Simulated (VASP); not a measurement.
# C (P6_3mc) in VASP: settings compared

Aim: see how the results for C move with the level of theory and the settings. Levels: LDA, RPBE. Tasks: single point.

Everything below comes from runs of VASP 6.6.1. Logs are shortened: lines on timing, memory, paths and dates and some standing lists are left out, and cuts for length are marked.

### 1 The cell of the first run

The structure is hexagonal, space group P6_3mc (No. 186). Conventional cell: a = 2.470 Å, b = 2.470 Å, c = 6.790 Å, α = 90.00°, β = 90.00°, γ = 120.00°. Within 1.9 Å of C (site symmetry 3m) lie 3 C at 1.43 Å. C (site symmetry 3m) has 3 C at 1.43 Å within 1.9 Å.

### 2 Single point, LDA

The input, INCAR:

```
SYSTEM = C
  PREC = Accurate
  ENCUT = 600
  EDIFF = 1E-6
  ISMEAR = -1
  SIGMA = 0.1
  LREAL = .FALSE.
  LASPH = .TRUE.
  NELM = 120
  ALGO = Normal
  ISIF = 2
  LWAVE = .FALSE.
  LCHARG = .FALSE.
  GGA = CA
  NBANDS = 16
  GGA_COMPAT = .FALSE.
```

The input, KPOINTS:

```
Automatic mesh
0
G
  11 11 4
  0 0 0
```

The input, POSCAR:

```
C
1.0
    2.4700000000      0.0000000000      0.0000000000
   -1.2350000000      2.1390827473      0.0000000000
    0.0000000000      0.0000000000      6.7900000000
C
4
Direct
    0.0000000000      0.0000000000      0.0000000000
    0.0000000000      0.0000000000      0.5000000000
    0.3333333333      0.6666666667      0.0050000000
    0.6666666667      0.3333333333      0.5050000000
```

Potentials or basis: VASP PAW LDA potentials, release 64 (C).

Started as:

```bash
$ cat potpaw_LDA.64/C/POTCAR > POTCAR
$ mpirun -np 1 vasp_std > vasp.out
```

OUTCAR:

```text
SYSTEM = C
   PREC = Accurate
   ENCUT = 600
   EDIFF = 1E-6
   ISMEAR = -1
   LREAL = .FALSE.
   LASPH = .TRUE.
   NELM = 120
   ISIF = 2
   GGA = CA

 ion  position               nearest neighbor table
   1  0.000  0.000  0.000-   3 1.43   3 1.43   3 1.43
   2  0.000  0.000  0.500-   4 1.43   4 1.43   4 1.43
   3  0.333  0.667  0.005-   1 1.43   1 1.43   1 1.43
   4  0.667  0.333  0.505-   2 1.43   2 1.43   2 1.43

  LATTYP: Found a hexagonal cell.
 ALAT       =     2.4700000000
 C/A-ratio  =     2.7489878543

  Lattice vectors:

 A1 = (   2.4700000000,   0.0000000000,   0.0000000000)
 A2 = (  -1.2350000000,   2.1390827473,   0.0000000000)
 A3 = (   0.0000000000,   0.0000000000,   6.7900000000)

Analysis of symmetry for initial positions (statically):
=====================================================================
 Subroutine PRICEL returns:
 Original cell was already a primitive cell.

 Routine SETGRP: Setting up the symmetry group for a
 hexagonal supercell.

 Subroutine GETGRP returns: Found 12 space group operations
 (whereof  6 operations were pure point group operations)
 out of a pool of 24 trial point group operations.

The static configuration has the point symmetry C_3v.
 The point group associated with its full space group is C_6v.

Analysis of symmetry for dynamics (positions and initial velocities):
=====================================================================
 Subroutine PRICEL returns:
 Original cell was already a primitive cell.

 Routine SETGRP: Setting up the symmetry group for a
 hexagonal supercell.

 Subroutine GETGRP returns: Found 12 space group operations
 (whereof  6 operations were pure point group operations)
 out of a pool of 24 trial point group operations.

The dynamic configuration has the point symmetry C_3v.
 The point group associated with its full space group is C_6v.

 Subroutine INISYM returns: Found 12 space group operations
 (whereof  6 operations are pure point group operations),
 and found     1 'primitive' translations

----------------------------------------------------------------------------------------

                                     Primitive cell

  volume of cell :      35.8752

  direct lattice vectors                    reciprocal lattice vectors
     2.470000000  0.000000000  0.000000000     0.404858300  0.233745048  0.000000000
    -1.235000000  2.139082747  0.000000000     0.000000000  0.467490097  0.000000000
     0.000000000  0.000000000  6.790000000     0.000000000  0.000000000  0.147275405

  length of vectors
     2.470000000  2.470000000  6.790000000     0.467490097  0.467490097  0.147275405

  position of ions in fractional coordinates (direct lattice)
     0.000000000  0.000000000  0.000000000
     0.000000000  0.000000000  0.500000000
     0.333333333  0.666666667  0.005000000
     0.666666667  0.333333333  0.505000000

  ion indices of the primitive-cell ions
   primitive index   ion index
                 1           1
                 2           2
                 3           3
                 4           4

----------------------------------------------------------------------------------------

 KPOINTS: Automatic mesh

Automatic generation of k-mesh.
 Grid dimensions read from file:
 generate k-points for:   11   11    4

 Generating k-lattice:

  Cartesian coordinates                     Fractional coordinates (reciprocal lattice)
     0.036805300  0.021249550  0.000000000     0.090909091  0.000000000  0.000000000
     0.000000000  0.042499100  0.000000000     0.000000000  0.090909091  0.000000000
     0.000000000  0.000000000  0.036818851     0.000000000  0.000000000  0.250000000

  Length of vectors
     0.042499100  0.042499100  0.036818851

  Shift w.r.t. Gamma in fractional coordinates (k-lattice)
     0.000000000  0.000000000  0.000000000

 Subroutine IBZKPT returns following result:
 ===========================================

 Found     48 irreducible k-points:

 Following reciprocal coordinates:
            Coordinates               Weight
  0.000000  0.000000  0.000000      1.000000
  0.090909  0.000000  0.000000      6.000000
  0.181818 -0.000000  0.000000      6.000000
  0.272727  0.000000  0.000000      6.000000
  0.363636  0.000000  0.000000      6.000000
  0.454545  0.000000  0.000000      6.000000
[... 16 lines left out ...]
  0.090909  0.090909  0.250000     12.000000
  0.181818  0.090909  0.250000     24.000000
 [... further k-points ...]
   k-points           NKPTS =     48   k-points in BZ     NKDIM =     48   number of bands    NBANDS=     16
   number of dos      NEDOS =    301   number of ions     NIONS =      4
   total plane-waves  NPLWV =  21600
   dimension x,y,z NGX =    20 NGY =   20 NGZ =   54
   dimension x,y,z NGXF=    40 NGYF=   40 NGZF=  108
   ions per type =               4
   NGX,Y,Z   is equivalent  to a cutoff of  13.46, 13.46, 13.22 a.u.
   NGXF,Y,Z  is equivalent  to a cutoff of  26.92, 26.92, 26.44 a.u.
 SYSTEM =  C
   PREC   = accura    normal or accurate (medium, high low for compatibility)
   ISTART =      0    job   : 0-new  1-cont  2-samecut
   ICHARG =      2    charge: 1-file 2-atom 10-const
   ISPIN  =      1    spin polarized calculation?
   LNONCOLLINEAR =      F non collinear calculations
   LSORBIT =      F    spin-orbit coupling
   LASPH  =      T    aspherical Exc in radial PAW
   ENCUT  =  600.0 eV  44.10 Ry    6.64 a.u.   4.93  4.93 13.56*2*pi/ulx,y,z
   NELM   =    120;   NELMIN=  2; NELMDL= -5     # of ELM steps
   EDIFF  = 0.1E-05   stopping-criterion for ELM
   LREAL  =      F    real-space projection
   EDIFFG = 0.1E-04   stopping-criterion for IOM
   NSW    =      0    number of steps for IOM
   IBRION =     -1    ionic relax: 0-MD 1-quasi-New 2-CG
   NFREE  =      0    steps in history (QN), initial steepest desc. (CG)
   ISIF   =      2    stress and relaxation
   ISYM   =      2    0-nonsym 1-usesym 2-fastsym
   POTIM  = 0.5000    time-step for ionic-motion
   TEBEG  =    0.0;   TEEND  =   0.0 temperature during run
   PSTRESS=    0.0 pullay stress
   NELECT =      16.0000    total number of electrons
   NUPDOWN=      -1.0000    fix difference up-down
   EMIN   =  10.00;   EMAX   =-10.00  energy-range for DOS
   EFERMI =   0.00;   METHOD = LEGACY
   ISMEAR =    -1;   SIGMA  =   0.10  broadening in eV -4-tet -1-fermi 0-gaus
   EFERMI_NEDOS =   21; number of points for ismear=-14 and -15
   IALGO  =     38    algorithm
   IMIX   =      4    mixing-type and parameters
     AMIX     =   0.40;   BMIX     =  1.00
     AMIX_MAG =   1.60;   BMIX_MAG =  1.00
  volume/ion in A,a.u.               =       8.97        60.52
  Fermi-wavevector in a.u.,A,eV,Ry     =   1.250787  2.363645 21.285884  1.564468
  Thomas-Fermi vector in A             =   2.384765
   LORBIT       =      0    0 simple, 1 ext, 2 COOP (PROOUT), +10 PAW based schemes
   GGA     = CA    functional components
   LHFCALC =     F    Hartree Fock is set to
   AEXX    =    0.0000 exact exchange contribution
   IVDW    =     0    specifies the selected vdW correction
   LEPSILON=     F    determine dielectric tensor
   LRPA    =     F    only Hartree local field effects (RPA)
 non-spin polarized calculation
  energy-cutoff  :      600.00
  volume of cell :       35.88
 maximum number of plane-waves:      1226
 NGX is ok and might be reduce to    20

 number of electron      16.0000001 magnetization

 Free energy of the ion-electron system (eV)
  ---------------------------------------------------
  ext. energy  EPLUGINS =         0.00000000
  ---------------------------------------------------
  free energy    TOTEN  =       -40.41922323 eV

  energy without entropy =      -40.41895177  energy(sigma->0) =      -40.41908750

 E-fermi :   4.4402     XC(G=0): -10.6659

 val. band max:        3.8486577984   @ k =   0.3636   0.2727   0.0000
 cond. band min:       5.0877468565   @ k =   0.3636   0.2727   0.2500
 fundamental gap:      1.2390890582
 Fermi energy:         4.4402054730

 k-point     1 :       0.0000    0.0000    0.0000
  band No.  band energies     occupation
      1     -14.9636      2.00000
      2     -14.6694      2.00000
      3      -4.0908      2.00000
      4      -2.1404      2.00000
      5       1.4055      2.00000
      6       1.4055      2.00000
[... 8 lines left out ...]
     15      15.5450      0.00000
     16      15.8151      0.00000

 k-point     2 :       0.0909    0.0000    0.0000
  band No.  band energies     occupation
      1     -14.7683      2.00000
      2     -14.4776      2.00000
      3      -3.8520      2.00000
      4      -1.9175      2.00000
      5       0.6502      2.00000
      6       0.6834      2.00000
[... 8 lines left out ...]
     15      14.8898      0.00000
     16      15.1908      0.00000

 k-point     3 :       0.1818   -0.0000    0.0000
  band No.  band energies     occupation
      1     -14.1849      2.00000
      2     -13.9050      2.00000
      3      -3.1419      2.00000
      4      -1.2812      2.00000
      5      -1.1886      2.00000
      6      -1.1373      2.00000
[... 8 lines left out ...]
     15      15.5651      0.00000
     16      15.6106      0.00000

 k-point     4 :       0.2727    0.0000    0.0000
  band No.  band energies     occupation
      1     -13.2218      2.00000
      2     -12.9594      2.00000
      3      -3.5279      2.00000
      4      -3.4255      2.00000
      5      -1.9802      2.00000
      6      -0.8241      2.00000
[... 8 lines left out ...]
     15      18.4035      0.00000
     16      18.4451      0.00000
[... 324 lines left out ...]
 k-point    22 :       0.4545    0.0000    0.2500
  band No.  band energies     occupation
      1     -10.2433      2.00000
      2     -10.1023      2.00000
      3      -8.0551      2.00000
      4      -7.9403      2.00000
      5      -1.9102      2.00000
      6      -1.8741      2.00000
[... 8 lines left out ...]
     15      17.5187      0.00000
     16      19.0689      0.00000

 k-point    23 :       0.0909    0.0909    0.2500
  band No.  band energies     occupation
      1     -14.3397      2.00000
      2     -14.1393      2.00000
      3      -3.1398      2.00000
      4      -1.8104      2.00000
      5      -0.4920      2.00000
      6      -0.4703      2.00000
[... 8 lines left out ...]
     15      14.4388      0.00000
     16      14.4847      0.00000

 k-point    24 :       0.1818    0.0909    0.2500
  band No.  band energies     occupation
      1     -13.5682      2.00000
      2     -13.3779      2.00000
      3      -2.3911      2.00000
      4      -2.3488      2.00000
      5      -2.1965      2.00000
      6      -0.9307      2.00000
[... 8 lines left out ...]
     15      16.0835      0.00000
     16      16.2043      0.00000

 [... further k-points ...]

------------------------ aborting loop because EDIFF is reached ----------------------------------------

  FORCE on cell =-STRESS in cart. coord.  units (eV):
  Direction    XX          YY          ZZ          XY          YZ          ZX
  --------------------------------------------------------------------------------------
  -------------------------------------------------------------------------------------
  Total       -2.6469136     -2.6469136     -0.2509184      0.0000000      0.0000000      0.0000000
  in kB     -118.2104948   -118.2104948    -11.2059541      0.0000000      0.0000000      0.0000000
  external PRESSURE =     -82.5423146 kB  Pullay stress =       0.0000000 kB

 VOLUME and BASIS-vectors are now :
 -----------------------------------------------------------------------------
  energy-cutoff  :      600.00
  volume of cell :       35.88
      direct lattice vectors                 reciprocal lattice vectors
     2.470000000  0.000000000  0.000000000     0.404858300  0.233745048  0.000000000
    -1.235000000  2.139082747  0.000000000     0.000000000  0.467490097  0.000000000
     0.000000000  0.000000000  6.790000000     0.000000000  0.000000000  0.147275405

 POSITION                                       TOTAL-FORCE (eV/Angst)
 -----------------------------------------------------------------------------------
      0.00000      0.00000      0.00000         0.000000     -0.000000      0.594165
      0.00000      0.00000      3.39500         0.000000     -0.000000      0.594165
     -0.00000      1.42606      0.03395        -0.000000     -0.000000     -0.594165
      1.23500      0.71303      3.42895        -0.000000      0.000000     -0.594165
 -----------------------------------------------------------------------------------
    total drift:                                0.000000      0.000000     -0.000001

  FREE ENERGIE OF THE ION-ELECTRON SYSTEM (eV)
  ---------------------------------------------------
  free  energy   TOTEN  =       -40.4192232328 eV

  energy  without entropy=      -40.4189517710  energy(sigma->0) =      -40.41908750
```

Wall time 34 s (1 thread of Intel Xeon (Emerald Rapids), shared host); peak memory 0.14 GiB.

Results:

| Property | Result |
| --- | --- |
| Free energy | -40.4192 eV |
| Pressure | -8.3 GPa |
| Largest force | 0.594 eV/Å |

Forces on the atoms (eV/Å):
```
C    0.000  0.000  0.594
C    0.000  0.000  0.594
C    0.000  0.000 -0.594
C    0.000  0.000 -0.594
```

Stress tensor (GPa, compression positive):
```
-11.82   0.00   0.00
  0.00 -11.82   0.00
  0.00   0.00  -1.12
```

Caveat: the stress differs along the axes, from -12 to -1 GPa.

### 3 Single point, RPBE

The input, INCAR:

```
SYSTEM = C
  ALGO = Normal
  EDIFF = 1E-6
  ENCUT = 600
  GGA = RP
  GGA_COMPAT = .False.
  ISIF = 2
  ISMEAR = -1
  LASPH = .True.
  LCHARG = .True.
  LELF = .True.
  LREAL = .False.
  LVHAR = .True.
  LWAVE = .False.
  NBANDS = 16
  NELM = 120
  PREC = Accurate
  SIGMA = 0.1
```

The input, KPOINTS:

```
k-points
0
Gamma
  11 11 4
  0 0 0
```

POSCAR is that of step 2.

Potentials or basis: VASP PAW PBE potentials, release 64 (C).

Started as:

```bash
$ cat potpaw_PBE.64/C/POTCAR > POTCAR
$ mpirun -np 1 vasp_std > vasp.out
```

Run time: 42 s. Hardware: 1 thread of Intel Xeon (Emerald Rapids), shared host; peak memory 0.16 GiB.

Results (log left out):

| Item | Value |
| --- | --- |
| Free energy | -35.1431 eV |
| Pressure | 3.4 GPa |
| Largest force | 0.557 eV/Å |

Forces in eV/Å, atoms in the order of the input:
```
C    0.000  0.000  0.557
C    0.000  0.000  0.557
C    0.000  0.000 -0.557
C    0.000  0.000 -0.557
```

Stress tensor (GPa, compression positive):
```
2.83 0.00 0.00
0.00 2.83 0.00
0.00 0.00 4.67
```

Caveat: the cell stands under pressure; this functional lacks dispersion, which binds layers or chains, so the pressure and a relaxed spacing across them are unreliable; the PAW data sets were made with another functional, which shifts forces and pressure a little.
